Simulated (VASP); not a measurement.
# CaH4 in VASP: notebook

Runs on CaH4. Level: PBE. Tasks: single point.

Program: VASP 6.6.1. These are calculated values, not measurements. Logs are shortened: lines on timing, memory, paths and dates and some standing lists are left out, and cuts for length are marked.

### 1 The cell of the first run

Symmetry: C2/m, No. 12, monoclinic system. The conventional cell has a = 5.036 Å, b = 5.023 Å, c = 5.017 Å, α = 90.00°, β = 119.71°, γ = 90.00°. Within 3.6 Å of Ca (site symmetry 2/m) lie 18 H at 2.67 to 3.35 Å and 4 Ca at 3.56 Å. H (site symmetry m) has 5 H at 2.01 to 2.14 Å and 4 Ca at 2.67 to 2.75 Å within 2.8 Å. H (site symmetry 2) has 8 H at 2.12 to 2.59 Å and 4 Ca at 2.79 to 2.84 Å within 2.9 Å.

The cell was generated, and may not be a known phase.

### 2 Single point, PBE

Input file INCAR:

```
PREC = Accurate ; ENCUT = 500
EDIFF = 1E-6 ; ISMEAR = 0
SIGMA = 0.1 ; LREAL = False
LASPH = True ; NELM = 120
ALGO = Normal ; ISIF = 2
LWAVE = False ; LCHARG = False
GGA = PE ; NBANDS = 15
GGA_COMPAT = False
```

Input file KPOINTS:

```
regular mesh
0
Gamma
  6 6 4
```

Input file POSCAR:

```
CaH4
1.0
    2.5179152800     -2.5113600800      0.0000000000
    2.5179152800      2.5113600800      0.0000000000
   -2.4862866900      0.0000000000      4.3578920900
Ca H
1 4
Direct
    0.0000000000      0.0000000000      0.0000000000
    0.3939076400      0.3939076400      0.7693074300
    0.6060923600      0.6060923600      0.2306925700
    0.7581413900      0.2418586100      0.5000000000
    0.2418586100      0.7581413900      0.5000000000
```

Potentials or basis: VASP PAW PBE potentials, release 64 (Ca_sv, H).

Run with:

```
$ cat potpaw_PBE.64/Ca_sv/POTCAR potpaw_PBE.64/H/POTCAR > POTCAR
$ mpirun -np 1 vasp_std > vasp.out
```

OUTCAR:

```text
PREC = Accurate
   ENCUT = 500
   EDIFF = 1E-6
   ISMEAR = 0
   LREAL = False
   LASPH = True
   NELM = 120
   ISIF = 2
   GGA = PE

 ion  position               nearest neighbor table
   1  0.000  0.000  0.000-
   2  0.394  0.394  0.769-
   3  0.606  0.606  0.231-
   4  0.758  0.242  0.500-
   5  0.242  0.758  0.500-

  LATTYP: Found a base centered monoclinic cell.
 ALAT       =     5.0358305600
 B/A-ratio  =     0.9973965764
 C/A-ratio  =     0.9963112668
 COS(beta)  =    -0.4955472318

  Lattice vectors:

 A1 = (   2.5179152800,  -2.5113600800,   0.0000000000)
 A2 = (   2.5179152800,   2.5113600800,   0.0000000000)
 A3 = (  -2.4862866900,   0.0000000000,   4.3578920900)

Analysis of symmetry for initial positions (statically):
=====================================================================
 Subroutine PRICEL returns:
 Original cell was already a primitive cell.

 Routine SETGRP: Setting up the symmetry group for a
 base centered monoclinic supercell.

 Subroutine GETGRP returns: Found  4 space group operations
 (whereof  4 operations were pure point group operations)
 out of a pool of  4 trial point group operations.

The static configuration has the point symmetry C_2h.

Analysis of symmetry for dynamics (positions and initial velocities):
=====================================================================
 Subroutine PRICEL returns:
 Original cell was already a primitive cell.

 Routine SETGRP: Setting up the symmetry group for a
 base centered monoclinic supercell.

 Subroutine GETGRP returns: Found  4 space group operations
 (whereof  4 operations were pure point group operations)
 out of a pool of  4 trial point group operations.

The dynamic configuration has the point symmetry C_2h.

 Subroutine INISYM returns: Found  4 space group operations
 (whereof  4 operations are pure point group operations),
 and found     1 'primitive' translations

----------------------------------------------------------------------------------------

                                     Primitive cell

  volume of cell :      55.1133

  direct lattice vectors                    reciprocal lattice vectors
     2.517915280 -2.511360080  0.000000000     0.198576975 -0.199095305  0.113293143
     2.517915280  2.511360080  0.000000000     0.198576975  0.199095305  0.113293143
    -2.486286690  0.000000000  4.357892090     0.000000000  0.000000000  0.229468738

  length of vectors
     3.556237732  3.556237732  5.017254725     0.303161824  0.303161824  0.229468738

  position of ions in fractional coordinates (direct lattice)
     0.000000000  0.000000000  0.000000000
     0.393907640  0.393907640  0.769307430
     0.606092360  0.606092360  0.230692570
     0.758141390  0.241858610  0.500000000
     0.241858610  0.758141390  0.500000000

  ion indices of the primitive-cell ions
   primitive index   ion index
                 1           1
                 2           2
                 3           3
                 4           4
                 5           5

----------------------------------------------------------------------------------------

 KPOINTS: regular mesh

Automatic generation of k-mesh.
 Grid dimensions read from file:
 generate k-points for:    6    6    4

 Generating k-lattice:

  Cartesian coordinates                     Fractional coordinates (reciprocal lattice)
     0.033096163 -0.033182551  0.018882190     0.166666667 -0.000000000  0.000000000
     0.033096163  0.033182551  0.018882190    -0.000000000  0.166666667  0.000000000
     0.000000000  0.000000000  0.057367185     0.000000000  0.000000000  0.250000000

  Length of vectors
     0.050526971  0.050526971  0.057367185

  Shift w.r.t. Gamma in fractional coordinates (k-lattice)
     0.000000000  0.000000000  0.000000000

 Subroutine IBZKPT returns following result:
 ===========================================

 Found     47 irreducible k-points:

 Following reciprocal coordinates:
            Coordinates               Weight
  0.000000  0.000000  0.000000      1.000000
  0.166667  0.000000  0.000000      4.000000
  0.333333 -0.000000  0.000000      4.000000
  0.500000  0.000000  0.000000      2.000000
  0.166667  0.166667  0.000000      2.000000
  0.333333  0.166667  0.000000      4.000000
[... 16 lines left out ...]
 -0.333333  0.166667  0.250000      4.000000
 -0.166667  0.166667  0.250000      4.000000
 [... further k-points ...]
   k-points           NKPTS =     47   k-points in BZ     NKDIM =     47   number of bands    NBANDS=     15
   number of dos      NEDOS =    301   number of ions     NIONS =      5
   total plane-waves  NPLWV =  31360
   dimension x,y,z NGX =    28 NGY =   28 NGZ =   40
   dimension x,y,z NGXF=    56 NGYF=   56 NGZF=   80
   ions per type =               1   4
   NGX,Y,Z   is equivalent  to a cutoff of  13.09, 13.09, 13.25 a.u.
   NGXF,Y,Z  is equivalent  to a cutoff of  26.18, 26.18, 26.51 a.u.
 SYSTEM =  unknown system
   PREC   = accura    normal or accurate (medium, high low for compatibility)
   ISTART =      0    job   : 0-new  1-cont  2-samecut
   ICHARG =      2    charge: 1-file 2-atom 10-const
   ISPIN  =      1    spin polarized calculation?
   LNONCOLLINEAR =      F non collinear calculations
   LSORBIT =      F    spin-orbit coupling
   LASPH  =      T    aspherical Exc in radial PAW
   ENCUT  =  500.0 eV  36.75 Ry    6.06 a.u.   6.48  6.48  9.15*2*pi/ulx,y,z
   NELM   =    120;   NELMIN=  2; NELMDL= -5     # of ELM steps
   EDIFF  = 0.1E-05   stopping-criterion for ELM
   LREAL  =      F    real-space projection
   EDIFFG = 0.1E-04   stopping-criterion for IOM
   NSW    =      0    number of steps for IOM
   IBRION =     -1    ionic relax: 0-MD 1-quasi-New 2-CG
   NFREE  =      0    steps in history (QN), initial steepest desc. (CG)
   ISIF   =      2    stress and relaxation
   ISYM   =      2    0-nonsym 1-usesym 2-fastsym
   POTIM  = 0.5000    time-step for ionic-motion
   TEBEG  =    0.0;   TEEND  =   0.0 temperature during run
   PSTRESS=    0.0 pullay stress
   NELECT =      14.0000    total number of electrons
   NUPDOWN=      -1.0000    fix difference up-down
   EMIN   =  10.00;   EMAX   =-10.00  energy-range for DOS
   EFERMI =   0.00;   METHOD = LEGACY
   ISMEAR =     0;   SIGMA  =   0.10  broadening in eV -4-tet -1-fermi 0-gaus
   EFERMI_NEDOS =   21; number of points for ismear=-14 and -15
   IALGO  =     38    algorithm
   IMIX   =      4    mixing-type and parameters
     AMIX     =   0.40;   BMIX     =  1.00
     AMIX_MAG =   1.60;   BMIX_MAG =  1.00
  volume/ion in A,a.u.               =      11.02        74.38
  Fermi-wavevector in a.u.,A,eV,Ry     =   1.036809  1.959284 14.625887  1.074972
  Thomas-Fermi vector in A             =   2.171217
   LORBIT       =      0    0 simple, 1 ext, 2 COOP (PROOUT), +10 PAW based schemes
   GGA     = PE    functional components
   LHFCALC =     F    Hartree Fock is set to
   AEXX    =    0.0000 exact exchange contribution
   IVDW    =     0    specifies the selected vdW correction
   LEPSILON=     F    determine dielectric tensor
   LRPA    =     F    only Hartree local field effects (RPA)
 non-spin polarized calculation
 Gauss-broadening in eV      SIGMA  =   0.10
  energy-cutoff  :      500.00
  volume of cell :       55.11
 maximum number of plane-waves:      1440
 NGX is ok and might be reduce to    28

 number of electron      13.9999998 magnetization

 Free energy of the ion-electron system (eV)
  ---------------------------------------------------
  ext. energy  EPLUGINS =         0.00000000
  ---------------------------------------------------
  free energy    TOTEN  =       -12.87380309 eV

  energy without entropy =      -12.86576384  energy(sigma->0) =      -12.86978346

 E-fermi :   0.7282     XC(G=0):  -8.5427

 val. band max:        0.6928360207   @ k =  -0.1667  -0.1667   0.2500
 cond. band min:       0.7342007422   @ k =   0.1667   0.0000   0.0000
 fundamental gap:      0.0413647215
 Fermi energy:         0.7281962297

 k-point     1 :       0.0000    0.0000    0.0000
  band No.  band energies     occupation
      1     -40.4797      2.00000
      2     -21.4024      2.00000
      3     -21.3951      2.00000
      4     -21.3950      2.00000
      5      -6.3814      2.00000
      6      -0.1237      2.00000
      7      -0.0456      2.00000
      8       1.9872      0.00000
      9       2.7650      0.00000
     10       4.7314      0.00000
     11       4.7382      0.00000
     12       5.6922      0.00000
     13       6.0879      0.00000
     14       8.8949      0.00000
     15       9.3407      0.00000

 k-point     2 :       0.1667    0.0000    0.0000
  band No.  band energies     occupation
      1     -40.4757      2.00000
      2     -21.4447      2.00000
      3     -21.3985      2.00000
      4     -21.3909      2.00000
      5      -6.0202      2.00000
      6      -0.9432      2.00000
      7       0.7342      0.93233
      8       1.3391      0.00000
      9       2.9584      0.00000
     10       4.8649      0.00000
     11       5.2624      0.00000
     12       5.4533      0.00000
     13       5.6410      0.00000
     14       7.4265      0.00000
     15       9.2693      0.00000
[... 365 lines left out ...]
      3     -21.4293      2.00000
      4     -21.3859      2.00000
      5      -4.7792      2.00000
      6      -1.7527      2.00000
      7      -0.0956      2.00000
      8       1.4309      0.00000
      9       3.2777      0.00000
     10       4.3444      0.00000
     11       5.1012      0.00000
     12       5.4448      0.00000
     13       6.0092      0.00000
     14       6.6082      0.00000
     15       8.6722      0.00000

 k-point    24 :      -0.1667    0.1667    0.2500
  band No.  band energies     occupation
      1     -40.4716      2.00000
      2     -21.4428      2.00000
      3     -21.4370      2.00000
      4     -21.3991      2.00000
      5      -5.3455      2.00000
      6      -2.2439      2.00000
      7       0.4992      1.99880
      8       2.3871      0.00000
      9       3.5958      0.00000
     10       4.2666      0.00000
     11       5.3011      0.00000
     12       5.4459      0.00000
     13       5.6030      0.00000
     14       6.1977      0.00000
     15       9.6762      0.00000

 [... further k-points ...]

------------------------ aborting loop because EDIFF is reached ----------------------------------------

  FORCE on cell =-STRESS in cart. coord.  units (eV):
  Direction    XX          YY          ZZ          XY          YZ          ZX
  --------------------------------------------------------------------------------------
  -------------------------------------------------------------------------------------
  Total       -2.0004679     -2.0545574     -7.9953212      0.0000000      0.0000000      0.1876232
  in kB      -58.1548043    -59.7272183   -232.4287961      0.0000000      0.0000000      5.4543182
  external PRESSURE =    -116.7702729 kB  Pullay stress =       0.0000000 kB

 VOLUME and BASIS-vectors are now :
 -----------------------------------------------------------------------------
  energy-cutoff  :      500.00
  volume of cell :       55.11
      direct lattice vectors                 reciprocal lattice vectors
     2.517915280 -2.511360080  0.000000000     0.198576975 -0.199095305  0.113293143
     2.517915280  2.511360080  0.000000000     0.198576975  0.199095305  0.113293143
    -2.486286690  0.000000000  4.357892090     0.000000000  0.000000000  0.229468738

 POSITION                                       TOTAL-FORCE (eV/Angst)
 -----------------------------------------------------------------------------------
      0.00000      0.00000      0.00000         0.000000      0.000000      0.000000
      0.07093      0.00000      3.35256         0.079368      0.000000      0.471155
      2.47861      0.00000      1.00533        -0.079368      0.000000     -0.471155
      1.27477     -1.29657      2.17895         0.000000      0.109909      0.000000
      1.27477      1.29657      2.17895         0.000000     -0.109909      0.000000
 -----------------------------------------------------------------------------------
    total drift:                                0.000000     -0.000000      0.000000

  FREE ENERGIE OF THE ION-ELECTRON SYSTEM (eV)
  ---------------------------------------------------
  free  energy   TOTEN  =       -12.8738030882 eV

  energy  without entropy=      -12.8657638378  energy(sigma->0) =      -12.86978346
```

It used 36 s of CPU time on 1 thread of Intel(R) Xeon(R) Processor (Emerald Rapids), on a shared host.

What came out:

```yaml
Free_energy: -12.8738 eV
Pressure: -11.7 GPa
Largest_force: 0.478 eV/Å
Band_gap_on_the_k_mesh: zero (bands 7 and 8 overlap by 1.50 eV)
```

Forces on the atoms (eV/Å):
```
Ca   0.000  0.000  0.000
H    0.079  0.000  0.471
H   -0.079  0.000 -0.471
H    0.000  0.110  0.000
H    0.000 -0.110  0.000
```

Levels at points of the mesh, in eV from the Fermi level:
```
           k point  band 3  band 4  band 5  band 6  band 7  band 8  band 9  band 10  band 11  band 12
(0.00, 0.00, 0.00)  -22.12  -22.12   -7.11   -0.85   -0.77    1.26    2.04     4.00     4.01     4.96
(0.50, 0.00, 0.00)  -22.11  -22.11   -4.67   -3.85   -0.25    0.11    2.81     3.58     4.50     4.62
(0.50, 0.50, 0.00)  -22.29  -22.09   -4.02   -1.99   -1.69   -0.72    3.03     3.45     4.21     5.40
(0.00, 0.00, 0.50)  -22.12  -22.12   -5.63   -4.91    0.19    3.72    3.81     4.04     4.55     4.56
(0.50, 0.00, 0.50)  -22.12  -22.11   -4.66   -3.81   -0.54    0.36    2.82     3.58     4.39     4.62
(0.50, 0.50, 0.50)  -22.28  -22.09   -4.02   -1.95   -1.74   -0.72    3.01     3.44     4.25     5.40
```

Caveat: the k points lie up to 0.36 Å⁻¹ apart, too coarse for converged energies and pressures of a metal.

### 3 Single point, PBE

This run uses another cell than the first one, of 8.69 Å³/atom.

Input file INCAR:

```
  PREC = Accurate
  ENCUT = 500
  EDIFF = 1E-6
  ISMEAR = 0
  SIGMA = 0.02
  LREAL = F
  LASPH = T
  NELM = 120
  ALGO = Normal
  ISIF = 2
  LWAVE = F
  LCHARG = T
  GGA = PE
  LELF = T
  LVHAR = T
  NBANDS = 15
  GGA_COMPAT = F
```

Input file KPOINTS:

```
Automatic mesh
0
Gamma
  10 10 10
```

Input file POSCAR:

```
CaH4
1.0
   -1.9112509037      1.9112509037      2.9753898473
    1.9112509037     -1.9112509037      2.9753898473
    1.9112509037      1.9112509037     -2.9753898473
Ca H
1 4
Direct
    0.0000000000      0.0000000000      0.0000000000
    0.4355516206      0.4355516206      0.0000000000
    0.5644483794      0.5644483794      0.0000000000
    0.2500000000      0.7500000000      0.5000000000
    0.7500000000      0.2500000000      0.5000000000
```

Potentials or basis: VASP PAW PBE potentials, release 64 (Ca_sv, H).

Run with:

```
$ cat potpaw_PBE.64/Ca_sv/POTCAR potpaw_PBE.64/H/POTCAR > POTCAR
$ mpirun -np 1 vasp_std > vasp.out
```

It took 2.7 min on 1 thread of Intel Xeon 8481C, shared host; peak memory 0.21 GiB.

The run converged. Its results:

| Quantity | Value |
| --- | --- |
| Free energy | -16.6316 eV |
| Pressure | -0.1 GPa |
| Band gap on the k mesh | 1.30 eV (least direct gap 2.56 eV) |

Levels at points of the mesh, in eV from the valence-band top:
```
           k point  band 5  band 6  band 7  band 8  band 9  band 10
(0.00, 0.00, 0.00)   -9.76   -2.20    0.00    2.56    2.89     2.89
(0.50, 0.00, 0.00)   -8.33   -4.32   -1.66    1.78    2.74     4.79
(0.50, 0.50, 0.00)   -8.29   -3.23   -3.05    2.87    4.02     4.77
(0.50, 0.50, 0.50)   -8.33   -4.26   -2.44    4.15    5.03     5.10
```

A k mesh can miss the band edges.

### 4 Single point, PBE

This run uses another cell than the first one, of 8.69 Å³/atom.

Input file INCAR:

```
SYSTEM = CaH4
  PREC = Accurate
  ENCUT = 500
  EDIFF = 1E-6
  ISMEAR = 0
  SIGMA = 0.02
  LREAL = .False.
  LASPH = .True.
  NELM = 120
  ALGO = Normal
  ISIF = 2
  LWAVE = .False.
  LCHARG = .False.
  GGA = PE
  NBANDS = 15
  GGA_COMPAT = .False.
```

Input file KPOINTS:

```
Automatic mesh
0
Gamma
  10 10 10
  0 0 0
```

POSCAR is that of step 3.

Run with:

```
$ cat potpaw_PBE.64/Ca_sv/POTCAR potpaw_PBE.64/H/POTCAR > POTCAR
$ mpirun -np 1 vasp_std > vasp.out
```

Wall time 1.8 min (1 thread of Intel Xeon 8481C, shared host); peak memory 0.21 GiB.

Results (log left out):

```yaml
Free_energy: -16.6316 eV
Pressure: -0.1 GPa
Band_gap_on_the_k_mesh: 1.30 eV (least direct gap 2.56 eV)
```

Levels at points of the mesh, in eV from the valence-band top:
```tsv
k point	band 5	band 6	band 7	band 8	band 9	band 10
(0.00, 0.00, 0.00)	-9.76	-2.20	0.00	2.56	2.89	2.89
(0.50, 0.00, 0.00)	-8.33	-4.32	-1.66	1.78	2.74	4.79
(0.50, 0.50, 0.00)	-8.29	-3.23	-3.05	2.87	4.02	4.77
(0.50, 0.50, 0.50)	-8.33	-4.26	-2.44	4.15	5.03	5.10
```

A k mesh can miss the band edges.

### 5 Single point, PBE

This run uses another cell than the first one, of 8.70 Å³/atom.

Input file INCAR:

```
SYSTEM = CaH4
  PREC = Accurate
  ENCUT = 500
  EDIFF = 1E-6
  ISMEAR = 0
  SIGMA = 0.1
  LREAL = .FALSE.
  LASPH = .TRUE.
  NELM = 120
  ALGO = Normal
  ISIF = 2
  LWAVE = .FALSE.
  LCHARG = .FALSE.
  GGA = PE
  NBANDS = 15
  GGA_COMPAT = .FALSE.
```

Input file KPOINTS:

```
regular mesh
0
G
  6 6 6
  0 0 0
```

Input file POSCAR:

```
CaH4
1.0
   -1.9130789653      1.9130789653      2.9728167182
    1.9130789653     -1.9130789653      2.9728167182
    1.9130789653      1.9130789653     -2.9728167182
Ca H
1 4
Direct
    0.0000000000      0.0000000000      0.0000000000
    0.4354633798      0.4354633798      0.0000000000
    0.5645366202      0.5645366202      0.0000000000
    0.2500000000      0.7500000000      0.5000000000
    0.7500000000      0.2500000000      0.5000000000
```

Run with:

```
$ cat potpaw_PBE.64/Ca_sv/POTCAR potpaw_PBE.64/H/POTCAR > POTCAR
$ mpirun -np 1 vasp_std > vasp.out
```

It took 13 s on 1 thread of Intel Xeon 8481C, shared host; peak memory 0.17 GiB.

It converged, with:

* Free energy: -16.6311 eV
* Pressure: -0.1 GPa
* Largest force: 0.019 eV/Å
* Band gap on the k mesh: 1.47 eV (least direct gap 2.57 eV)

Forces in eV/Å, atoms in the order of the input:
```
Ca   0.000  0.000  0.000
H    0.000  0.000  0.019
H    0.000  0.000 -0.019
H    0.000  0.000  0.000
H    0.000  0.000  0.000
```

Levels at points of the mesh, in eV from the valence-band top:
| k point | band 5 | band 6 | band 7 | band 8 | band 9 | band 10 |
| --- | --- | --- | --- | --- | --- | --- |
| (0.00, 0.00, 0.00) | -9.75 | -2.19 | 0.00 | 2.57 | 2.89 | 2.89 |
| (0.50, 0.00, 0.00) | -8.32 | -4.31 | -1.66 | 1.79 | 2.74 | 4.80 |
| (0.50, 0.50, 0.00) | -8.28 | -3.24 | -3.04 | 2.87 | 4.02 | 4.78 |
| (0.50, 0.50, 0.50) | -8.32 | -4.25 | -2.45 | 4.14 | 5.03 | 5.10 |

A k mesh can miss the band edges.

### 6 Overview

```tsv
cell	k mesh	smearing	gap on the mesh (eV)	pressure (GPa)	largest force (eV/Å)
a = 3.556, b = 3.556, c = 5.017 Å, angles 110.5, 110.5, 89.9°, 5 atoms, atomic positions A	6 × 6 × 4	gaussian 0.1 eV	none	-11.7	0.48
a = 4.020 Å, angles 123.2, 123.2, 84.5°, 5 atoms, atomic positions B	10 × 10 × 10	gaussian 0.02 eV	1.30	-0.1	-
a = 4.020 Å, angles 123.2, 123.2, 84.6°, 5 atoms, atomic positions B	6 × 6 × 6	gaussian 0.1 eV	1.47	-0.1	0.02
```

Alike in all rows: task single point; level PBE; potentials or basis VASP PAW PBE potentials, release 64 (Ca_sv, H); no spin polarisation; cutoff (eV) 500.

Caveats: some runs use coarse meshes.

Absolute energies hang on the potentials; compare differences alone.

The gap in the log of VASP goes by the Fermi energy; the results here count the filled bands.